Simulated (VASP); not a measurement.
# Be3CdO4 (R-3m) in VASP: further runs, part 2 of 2

VASP 6.6.1. Earlier steps stand in the parts before.

## Step 3: Relaxation of cell and atoms, PBE

This run uses another cell than the first one, of 11.66 Å³/atom.

File INCAR:

```
PREC     = Accurate       # precision mode
ENCUT    = 600            # plane-wave cutoff, eV
EDIFF    = 1E-7           # SCF threshold, eV
ISMEAR   = 0              # smearing method
SIGMA    = 0.15           # smearing width, eV
LREAL    = False          # projectors in reciprocal space
LASPH    = True           # aspherical terms in the spheres
NELM     = 120            # most SCF steps
ALGO     = Normal         # electronic algorithm
ISIF     = 3              # what is computed and relaxed
LWAVE    = False          # write WAVECAR
LCHARG   = False          # write CHGCAR
GGA      = PE             # functional
IBRION   = 2              # ionic algorithm
NSW      = 36             # ionic steps
EDIFFG   = -0.08          # ionic threshold
GGA_COMPAT= False        
NELMIN   = 4
```

File KPOINTS:

```
Automatic mesh
0
Gamma
  3 3 3
```

File POSCAR:

```
Be3CdO4
1.0
    2.1852761400      1.2616697700      5.6389792600
   -2.1852761400      1.2616697700      5.6389792600
    0.0000000000     -2.5233395300      5.6389792600
Be Cd O
3 1 4
Direct
    0.5000000000      0.5000000000      0.0000000000
    0.0000000000      0.5000000000      0.5000000000
    0.5000000000      0.0000000000      0.5000000000
    0.0000000000      0.0000000000      0.0000000000
    0.0000000000      0.0000000000      0.5000000000
    0.5000000000      0.0000000000      0.0000000000
    0.0000000000      0.5000000000      0.0000000000
    0.5000000000      0.5000000000      0.5000000000
```

Potentials or basis: VASP PAW PBE potentials, release 64 (Be, Cd, O).

The run is started by

```
$ cat potpaw_PBE.64/Be/POTCAR potpaw_PBE.64/Cd/POTCAR potpaw_PBE.64/O/POTCAR > POTCAR
$ mpirun -np 1 vasp_std > vasp.out
```

OUTCAR:

```text
PREC = Accurate
   ENCUT = 600
   EDIFF = 1E-7
   ISMEAR = 0
   LREAL = False
   LASPH = True
   NELM = 120
   ISIF = 3
   GGA = PE
   IBRION = 2
   NSW = 36
   EDIFFG = -0.08
   NELMIN = 4

 ion  position               nearest neighbor table
   1  0.500  0.500  0.000-   2 2.19   3 2.19   3 2.19   2 2.19   4 2.19   4 2.19
   2  0.000  0.500  0.500-   1 2.19   4 2.19   4 2.19   1 2.19   3 2.19   3 2.19
   3  0.500  0.000  0.500-   1 2.19   4 2.19   1 2.19   4 2.19   2 2.19   2 2.19
   4  0.000  0.000  0.000-   2 2.19   3 2.19   2 2.19   3 2.19   1 2.19   1 2.19
   5  0.000  0.000  0.500-
   6  0.500  0.000  0.000-
   7  0.000  0.500  0.000-
   8  0.500  0.500  0.500-

  LATTYP: Found a trigonal (rhomboedric) cell.
 ALAT       =     6.1778094428
 COS(alpha) =     0.7497502647

  Lattice vectors:

 A1 = (   2.1852761400,   1.2616697700,   5.6389792600)
 A2 = (  -2.1852761400,   1.2616697700,   5.6389792600)
 A3 = (   0.0000000000,  -2.5233395300,   5.6389792600)

Analysis of symmetry for initial positions (statically):
=====================================================================
 Subroutine PRICEL returns:
 Original cell was already a primitive cell.

 Routine SETGRP: Setting up the symmetry group for a
 trigonal (rhombohedral) supercell.

 Subroutine GETGRP returns: Found 12 space group operations
 (whereof 12 operations were pure point group operations)
 out of a pool of 12 trial point group operations.

The static configuration has the point symmetry D_3d.

Analysis of symmetry for dynamics (positions and initial velocities):
=====================================================================
 Subroutine PRICEL returns:
 Original cell was already a primitive cell.

 Routine SETGRP: Setting up the symmetry group for a
 trigonal (rhombohedral) supercell.

 Subroutine GETGRP returns: Found 12 space group operations
 (whereof 12 operations were pure point group operations)
 out of a pool of 12 trial point group operations.

The dynamic configuration has the point symmetry D_3d.

 Subroutine INISYM returns: Found 12 space group operations
 (whereof 12 operations are pure point group operations),
 and found     1 'primitive' translations

----------------------------------------------------------------------------------------

                                     Primitive cell

  volume of cell :      93.2833

  direct lattice vectors                    reciprocal lattice vectors
     2.185276140  1.261669770  5.638979260     0.228804036  0.132100072  0.059112353
    -2.185276140  1.261669770  5.638979260    -0.228804036  0.132100072  0.059112353
     0.000000000 -2.523339530  5.638979260     0.000000000 -0.264200143  0.059112353

  length of vectors
     6.177809443  6.177809443  6.177809440     0.270732314  0.270732314  0.270732314

  position of ions in fractional coordinates (direct lattice)
     0.500000000  0.500000000  0.000000000
     0.000000000  0.500000000  0.500000000
     0.500000000  0.000000000  0.500000000
     0.000000000  0.000000000  0.000000000
     0.000000000  0.000000000  0.500000000
     0.500000000  0.000000000  0.000000000
     0.000000000  0.500000000  0.000000000
     0.500000000  0.500000000  0.500000000

  ion indices of the primitive-cell ions
   primitive index   ion index
                 1           1
                 2           2
                 3           3
                 4           4
                 5           5
                 6           6
                 7           7
                 8           8

----------------------------------------------------------------------------------------

 KPOINTS: Automatic mesh

Automatic generation of k-mesh.
 Grid dimensions read from file:
 generate k-points for:    3    3    3

 Generating k-lattice:

  Cartesian coordinates                     Fractional coordinates (reciprocal lattice)
     0.076268012  0.044033357  0.019704118     0.333333333  0.000000000  0.000000000
    -0.076268012  0.044033357  0.019704118     0.000000000  0.333333333  0.000000000
     0.000000000 -0.088066714  0.019704118     0.000000000  0.000000000  0.333333333

  Length of vectors
     0.090244105  0.090244105  0.090244105

  Shift w.r.t. Gamma in fractional coordinates (k-lattice)
     0.000000000  0.000000000  0.000000000

 Subroutine IBZKPT returns following result:
 ===========================================

 Found      6 irreducible k-points:

 Following reciprocal coordinates:
            Coordinates               Weight
  0.000000  0.000000  0.000000      1.000000
  0.333333  0.000000  0.000000      6.000000
  0.333333  0.333333  0.000000      6.000000
 -0.333333  0.333333  0.000000      6.000000
  0.333333  0.333333  0.333333      2.000000
 -0.333333  0.333333  0.333333      6.000000
   k-points           NKPTS =      6   k-points in BZ     NKDIM =      6   number of bands    NBANDS=     26
   number of dos      NEDOS =    301   number of ions     NIONS =      8
   total plane-waves  NPLWV = 125000
   dimension x,y,z NGX =    50 NGY =   50 NGZ =   50
   dimension x,y,z NGXF=   100 NGYF=  100 NGZF=  100
   ions per type =               3   1   4
   NGX,Y,Z   is equivalent  to a cutoff of  13.46, 13.46, 13.46 a.u.
   NGXF,Y,Z  is equivalent  to a cutoff of  26.91, 26.91, 26.91 a.u.
 SYSTEM =  unknown system
   PREC   = accura    normal or accurate (medium, high low for compatibility)
   ISTART =      0    job   : 0-new  1-cont  2-samecut
   ICHARG =      2    charge: 1-file 2-atom 10-const
   ISPIN  =      1    spin polarized calculation?
   LNONCOLLINEAR =      F non collinear calculations
   LSORBIT =      F    spin-orbit coupling
   LASPH  =      T    aspherical Exc in radial PAW
   ENCUT  =  600.0 eV  44.10 Ry    6.64 a.u.  12.34 12.34 12.34*2*pi/ulx,y,z
   NELM   =    120;   NELMIN=  4; NELMDL= -5     # of ELM steps
   EDIFF  = 0.1E-06   stopping-criterion for ELM
   LREAL  =      F    real-space projection
   EDIFFG = -.8E-01   stopping-criterion for IOM
   NSW    =     36    number of steps for IOM
   IBRION =      2    ionic relax: 0-MD 1-quasi-New 2-CG
   NFREE  =      1    steps in history (QN), initial steepest desc. (CG)
   ISIF   =      3    stress and relaxation
   ISYM   =      2    0-nonsym 1-usesym 2-fastsym
   POTIM  = 0.5000    time-step for ionic-motion
   TEBEG  =    0.0;   TEEND  =   0.0 temperature during run
   PSTRESS=    0.0 pullay stress
   NELECT =      42.0000    total number of electrons
   NUPDOWN=      -1.0000    fix difference up-down
   EMIN   =  10.00;   EMAX   =-10.00  energy-range for DOS
   EFERMI =   0.00;   METHOD = LEGACY
   ISMEAR =     0;   SIGMA  =   0.15  broadening in eV -4-tet -1-fermi 0-gaus
   EFERMI_NEDOS =   21; number of points for ismear=-14 and -15
   IALGO  =     38    algorithm
   IMIX   =      4    mixing-type and parameters
     AMIX     =   0.40;   BMIX     =  1.00
     AMIX_MAG =   1.60;   BMIX_MAG =  1.00
  volume/ion in A,a.u.               =      11.66        78.69
  Fermi-wavevector in a.u.,A,eV,Ry     =   1.254748  2.371131 21.420927  1.574394
  Thomas-Fermi vector in A             =   2.388538
   LORBIT       =      0    0 simple, 1 ext, 2 COOP (PROOUT), +10 PAW based schemes
   GGA     = PE    functional components
   LHFCALC =     F    Hartree Fock is set to
   AEXX    =    0.0000 exact exchange contribution
   IVDW    =     0    specifies the selected vdW correction
   LEPSILON=     F    determine dielectric tensor
   LRPA    =     F    only Hartree local field effects (RPA)
 conjugate gradient relaxation of ions
 non-spin polarized calculation
 Gauss-broadening in eV      SIGMA  =   0.15
  energy-cutoff  :      600.00
  volume of cell :       93.28
 maximum number of plane-waves:      3124
 NGX is ok and might be reduce to    50
   NGX = 25   NGY = 25   NGZ = 25

--------------------------------------- Ionic step        1  -------------------------------------------

 number of electron      41.9999991 magnetization

 Free energy of the ion-electron system (eV)
  ---------------------------------------------------
  ext. energy  EPLUGINS =         0.00000000
  ---------------------------------------------------
  free energy    TOTEN  =       -20.66175261 eV

  energy without entropy =      -20.61427704  energy(sigma->0) =      -20.63801483

------------------------ aborting loop because EDIFF is reached ----------------------------------------

  FORCE on cell =-STRESS in cart. coord.  units (eV):
  Direction    XX          YY          ZZ          XY          YZ          ZX
  --------------------------------------------------------------------------------------
  -------------------------------------------------------------------------------------
  Total        8.0981069      8.0981069     -8.4464844      0.0000000     -0.0000000      0.0000000
  in kB      139.0882107    139.0882105   -145.0717329      0.0000000     -0.0000001      0.0000000
  external PRESSURE =      44.3682294 kB  Pullay stress =       0.0000000 kB
[... 472 lines left out ...]
     25       7.6377      0.00000
     26       9.0011      0.00000

[... ionic steps 4 to 17 ...]

--------------------------------------- Ionic step       18  -------------------------------------------

 number of electron      42.0000000 magnetization

------------------------ aborting loop because EDIFF is reached ----------------------------------------
[... 79 lines left out ...]
--------------------------------------- Ionic step       20  -------------------------------------------

 number of electron      42.0000000 magnetization

 Free energy of the ion-electron system (eV)
  ---------------------------------------------------
  ext. energy  EPLUGINS =         0.00000000
  ---------------------------------------------------
  free energy    TOTEN  =       -41.20002514 eV

  energy without entropy =      -41.20002514  energy(sigma->0) =      -41.20002514

 E-fermi :   5.8959     XC(G=0): -11.4265

 val. band max:        5.2038216171   @ k =   0.3333   0.3333   0.0000
 cond. band min:       6.5326218910   @ k =   0.0000   0.0000   0.0000
 fundamental gap:      1.3288002739
 Fermi energy:         5.8958837896
[... 207 lines left out ...]
  FREE ENERGIE OF THE ION-ELECTRON SYSTEM (eV)
  ---------------------------------------------------
  free  energy   TOTEN  =       -41.2000251379 eV

  energy  without entropy=      -41.2000251378  energy(sigma->0) =      -41.20002514

 reached required accuracy - stopping structural energy minimisation
```

Run time: 9.8 min. Hardware: 1 thread of Intel Xeon 8481C, shared host; peak memory 0.38 GiB.

Results:

| Quantity | Value |
| --- | --- |
| Free energy | -41.2000 eV |
| Relaxed volume | 8.75 Å³/atom |
| Relaxed cell | a = 4.122 Å, b = 4.122 Å, c = 4.122 Å, α = 88.70°, β = 88.70°, γ = 88.70° |
| Space group after relaxing (to 0.1 Å) | R-3m (No. 166) |
| Energy gained by relaxing | 2567.3 meV/atom |
| Ionic steps | 20 |
| Pressure after relaxing | 0.6 GPa |
| Band gap on the k mesh | 1.33 eV (least direct gap 3.69 eV) |

The path:
```csv
step,energy change (eV),largest force (eV/Å),pressure (GPa),volume (Å³)
1,0.0000,0.0000,4.44,93.28
2,-0.8560,0.0000,-4.64,97.39
3,-1.2012,0.0000,-9.42,100.35
4,-1.7389,0.0000,-15.67,105.00
5,-8.0652,0.0000,-30.63,108.22
6,-8.7085,0.0000,-66.18,81.97
7,-12.6716,0.0000,-39.53,106.21
8,-12.9193,0.0000,-40.54,106.31
9,-13.4252,0.0000,-43.59,106.38
10,-13.5321,0.0000,-44.99,106.32
11,-14.0413,0.0000,-44.42,104.52
12,-15.4958,0.0000,-42.41,99.23
13,-18.0042,0.0000,-35.76,89.14
14,-20.4539,0.0000,-3.41,70.82
15,-20.4512,0.0000,-1.47,70.20
16,-20.4721,0.0000,-1.05,70.13
17,-20.5171,0.0000,0.23,69.90
18,-20.5262,0.0000,2.71,69.42
19,-20.5357,0.0000,1.69,69.62
20,-20.5383,0.0000,0.59,69.97
```

Final structure:
```
Be Cd O
1.0
     2.88108    1.66339    2.43323
    -2.88108    1.66339    2.43323
     0.00000   -3.32679    2.43323
Be Cd O
3 1 4
Direct
  0.50000 0.50000 0.00000
  0.00000 0.50000 0.50000
  0.50000 0.00000 0.50000
  0.00000 0.00000 0.00000
  0.00000 0.00000 0.50000
  0.50000 0.00000 0.00000
  0.00000 0.50000 0.00000
  0.50000 0.50000 0.50000
```

Caveat: the k points lie up to 0.51 Å⁻¹ apart in the final cell; the volume moved by over 15 % at a fixed basis, so the end points are rough. A k mesh can miss the band edges.
